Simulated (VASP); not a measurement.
# Sc12H (a cell with a defect) in VASP: further runs, part 2 of 2

VASP 6.6.1. Earlier steps stand in the parts before.

## Step 4: Single point, PBE

Contents of INCAR:

```
SYSTEM = Sc12H
PREC = Accurate
ENCUT = 520
EDIFF = 1E-7
ISMEAR = 0
SIGMA = 0.05
LREAL = .False.
LASPH = .True.
NELM = 60
ALGO = Normal
ISIF = 2
LWAVE = .False.
LCHARG = .True.
GGA = PE
LELF = .True.
LVHAR = .True.
NBANDS = 78
```

Contents of KPOINTS:

```
regular mesh
0
Gamma
  3 2 3
  0 0 0
```

Contents of POSCAR:

```
Sc12H
1.0
    6.6200000000      0.0000000000      0.0000000000
   -4.9650000000      8.5996320000      0.0000000000
    0.0000000000      0.0000000000      5.2761400000
Sc H
12 1
Direct
   -0.0019409712     -0.0006781545      0.0053513326
    0.1652807916      0.2217809371      0.5022236369
   -0.0008038219      0.3334220934      0.0018561975
    0.1654544940      0.5554987167      0.4987271330
   -0.0000407349      0.6662668359     -0.0007223720
    0.1659102815      0.8880282281      0.5018804141
    0.4984774873     -0.0010370435      0.0008911614
    0.6649890635      0.2210727070      0.4975782229
    0.4986783713      0.3325321619     -0.0027891812
    0.6658559917      0.5550993864      0.4943837137
    0.4980817292      0.6664229539     -0.0020981058
    0.6640208777      0.8880778545      0.5004398099
    0.3316283401      0.7771492631      1.2497958770
```

Potentials or basis: VASP PAW PBE potentials, release 64 (Sc_sv, H).

On the command line:

```sh
$ cat potpaw_PBE.64/Sc_sv/POTCAR potpaw_PBE.64/H/POTCAR > POTCAR
$ mpirun -np 1 vasp_std > vasp.out
```

OUTCAR:

```text
SYSTEM = Sc12H
   PREC = Accurate
   ENCUT = 520
   EDIFF = 1E-7
   ISMEAR = 0
   LREAL = .False.
   LASPH = .True.
   NELM = 60
   ISIF = 2
   GGA = PE

 ion  position               nearest neighbor table
   1  0.998  0.999  0.005-  12 3.24   2 3.25   6 3.25   2 3.27   6 3.28  12 3.28   7 3.31  11 3.31
                             9 3.31   5 3.31   3 3.31   7 3.31
   2  0.165  0.222  0.502-   9 3.24   1 3.25   3 3.26   3 3.26   1 3.27   9 3.28   8 3.31   8 3.31
                            10 3.31   4 3.31  12 3.32   6 3.32
   3  0.999  0.333  0.002-   8 3.24   4 3.24   2 3.26   2 3.26   4 3.27   8 3.28   5 3.30  11 3.30
                             9 3.31   9 3.31   1 3.31   7 3.32
   4  0.165  0.555  0.499-   3 3.24   5 3.25  11 3.25   5 3.25  11 3.26   3 3.27   6 3.30  12 3.30
                            10 3.31   2 3.31  10 3.31   8 3.32
   5  1.000  0.666  0.999-  10 3.24   6 3.24   4 3.25   4 3.25   6 3.27  10 3.28  11 3.30   7 3.30
                             3 3.30   1 3.31   9 3.32  11 3.32
   6  0.166  0.888  0.502-   5 3.24   1 3.25   7 3.25   7 3.26   5 3.27   1 3.28  12 3.30   4 3.30
                             8 3.31  10 3.31   2 3.32  12 3.32
   7  0.498  0.999  0.001-   8 3.24  12 3.25   6 3.25  12 3.25   6 3.26   8 3.27  11 3.30   5 3.30
                             1 3.31   9 3.31   1 3.31   3 3.32
   8  0.665  0.221  0.498-   3 3.24   7 3.24   9 3.26   9 3.26   7 3.27   3 3.28  12 3.30   6 3.31
                             2 3.31   2 3.31  10 3.31   4 3.32
   9  0.499  0.333  0.997-   2 3.24  10 3.25   8 3.26   8 3.26  10 3.27   2 3.28   3 3.31   3 3.31
                             1 3.31   7 3.31   5 3.32  11 3.32
  10  0.666  0.555  0.494-   5 3.24   9 3.25  11 3.25   9 3.27  11 3.28   5 3.28   4 3.31   6 3.31
                             2 3.31  12 3.31   8 3.31   4 3.31
  11  0.498  0.666  0.998-  12 3.24  10 3.25   4 3.25   4 3.26  12 3.27  10 3.28   5 3.30   7 3.30
                             3 3.30   1 3.31   9 3.32   5 3.32
  12  0.664  0.888  0.500-   1 3.24  11 3.24   7 3.25   7 3.25  11 3.27   1 3.28   6 3.30   4 3.30
                             8 3.30  10 3.31   2 3.32   6 3.32
  13  0.332  0.777  0.250-

  LATTYP: Found a simple monoclinic cell.
 ALAT       =     6.6200000000
 B/A-ratio  =     0.7970000000
 C/A-ratio  =     1.3228756170
 COS(beta)  =    -0.1889822420

  Lattice vectors:
[... 197 lines left out ...]

 Free energy of the ion-electron system (eV)
  ---------------------------------------------------
  ext. energy  EPLUGINS =         0.00000000
  ---------------------------------------------------
  free energy    TOTEN  =       -79.04189970 eV

  energy without entropy =      -79.00266446  energy(sigma->0) =      -79.02228208

 E-fermi :   3.6503     XC(G=0):  -9.8611

 val. band max:        3.6349282112   @ k =   0.3333   0.5000   0.0000
 cond. band min:       3.6548063317   @ k =   0.3333   0.0000   0.3333
 fundamental gap:      0.0198781205
 Fermi energy:         3.6502837341

 k-point     1 :       0.0000    0.0000    0.0000
  band No.  band energies     occupation
      1     -45.8025      2.00000
      2     -45.7682      2.00000
      3     -45.7606      2.00000
      4     -45.7588      2.00000
      5     -45.7486      2.00000
      6     -45.7438      2.00000
[... 799 lines left out ...]
     77       4.5778      0.00000
     78       4.6798      0.00000

------------------------ aborting loop because EDIFF is reached ----------------------------------------

  FORCE on cell =-STRESS in cart. coord.  units (eV):
  Direction    XX          YY          ZZ          XY          YZ          ZX
  --------------------------------------------------------------------------------------
  -------------------------------------------------------------------------------------
  Total       -1.3075015     -1.4078212     -2.6496972      0.0531326     -0.0466636     -0.0773510
  in kB       -6.9742678     -7.5093774    -14.1335958      0.2834116     -0.2489054     -0.4125935
  external PRESSURE =      -9.5390803 kB  Pullay stress =       0.0000000 kB

 VOLUME and BASIS-vectors are now :
 -----------------------------------------------------------------------------
  energy-cutoff  :      520.00
  volume of cell :      300.37
      direct lattice vectors                 reciprocal lattice vectors
     6.620000000  0.000000000  0.000000000     0.151057402  0.087213034  0.000000000
    -4.965000000  8.599632000  0.000000000     0.000000000  0.116284046  0.000000000
     0.000000000  0.000000000  5.276140000     0.000000000  0.000000000  0.189532499

 POSITION                                       TOTAL-FORCE (eV/Angst)
 -----------------------------------------------------------------------------------
      1.64552      8.59380      0.02823         0.000095      0.000450     -0.003434
     -0.00698      1.90723      2.64980        -0.000438      0.001897      0.000573
      4.95924      2.86731      0.00979        -0.001913     -0.002805     -0.000773
     -1.66274      4.77708      2.63135        -0.000997      0.012157     -0.009697
      3.31172      5.72965      5.27233         0.007086      0.007341      0.007300
     -3.31073      7.63672      2.64799         0.007662     -0.007713     -0.010121
     -1.65993      8.59071      0.00470         0.003296     -0.013319      0.010214
      3.30460      1.90114      2.62529        -0.000440      0.000518      0.002055
      1.65023      2.85965      5.26142         0.000784      0.000707      0.001682
      1.65190      4.77365      2.60844        -0.000342     -0.002111      0.001349
     -0.01149      5.73099      5.26507        -0.007876      0.007023      0.007844
     -0.01349      7.63714      2.64039        -0.009998     -0.005017     -0.007599
     -1.66317      6.68320      1.31796         0.003081      0.000872      0.000608
 -----------------------------------------------------------------------------------
    total drift:                               -0.000200     -0.000190      0.000039

  FREE ENERGIE OF THE ION-ELECTRON SYSTEM (eV)
  ---------------------------------------------------
  free  energy   TOTEN  =       -79.0418997048 eV

  energy  without entropy=      -79.0026644606  energy(sigma->0) =      -79.02228208
```

stdout:

```text
POSCAR found type information on POSCAR ScH
 POSCAR found :  2 types and      13 ions
 scaLAPACK will be used
 LDA part: xc-table for (Slater+PW92), standard interpolation
 -----------------------------------------------------------------------------
|                                                                             |
|           W    W    AA    RRRRR   N    N  II  N    N   GGGG   !!!           |
|           W    W   A  A   R    R  NN   N  II  NN   N  G    G  !!!           |
|           W    W  A    A  R    R  N N  N  II  N N  N  G       !!!           |
|           W WW W  AAAAAA  RRRRR   N  N N  II  N  N N  G  GGG   !            |
|           WW  WW  A    A  R   R   N   NN  II  N   NN  G    G                |
|           W    W  A    A  R    R  N    N  II  N    N   GGGG   !!!           |
|                                                                             |
|     Your reciprocal lattice and k-lattice belong to different lattice       |
|     classes:                                                                |
|                                                                             |
|        The reciprocal lattice is simple monoclinic,                         |
|        whereas your k-lattice is hexagonal.                                 |
|                                                                             |
|     Results are often still useful ...                                      |
|                                                                             |
 -----------------------------------------------------------------------------

 POSCAR, INCAR and KPOINTS ok, starting setup
 FFT: planning ... GRIDC
 FFT: planning ... GRID_SOFT
 FFT: planning ... GRID
 WAVECAR not read
 entering main loop
```

It took 9.5 min on 1 thread of Intel Xeon Platinum 8259CL at 2.50GHz (Skylake/Cascade Lake), shared host; peak memory 0.48 GiB.

What came out:

```
Free energy            : -79.0419 eV
Pressure               : -1.0 GPa
Largest force          : 0.017 eV/Å
Band gap on the k mesh : zero (an odd number of electrons rules out a gap without spin polarisation)
```

Forces in eV/Å, atoms in the order of the input:
```
Sc   0.000  0.000 -0.003
Sc   0.000  0.002  0.001
Sc  -0.002 -0.003 -0.001
Sc  -0.001  0.012 -0.010
Sc   0.007  0.007  0.007
Sc   0.008 -0.008 -0.010
Sc   0.003 -0.013  0.010
Sc   0.000  0.001  0.002
Sc   0.001  0.001  0.002
Sc   0.000 -0.002  0.001
Sc  -0.008  0.007  0.008
Sc  -0.010 -0.005 -0.008
H    0.003  0.001  0.001
```

Caveat: the k points lie up to 0.40 Å⁻¹ apart, too coarse for converged energies and pressures of a metal.
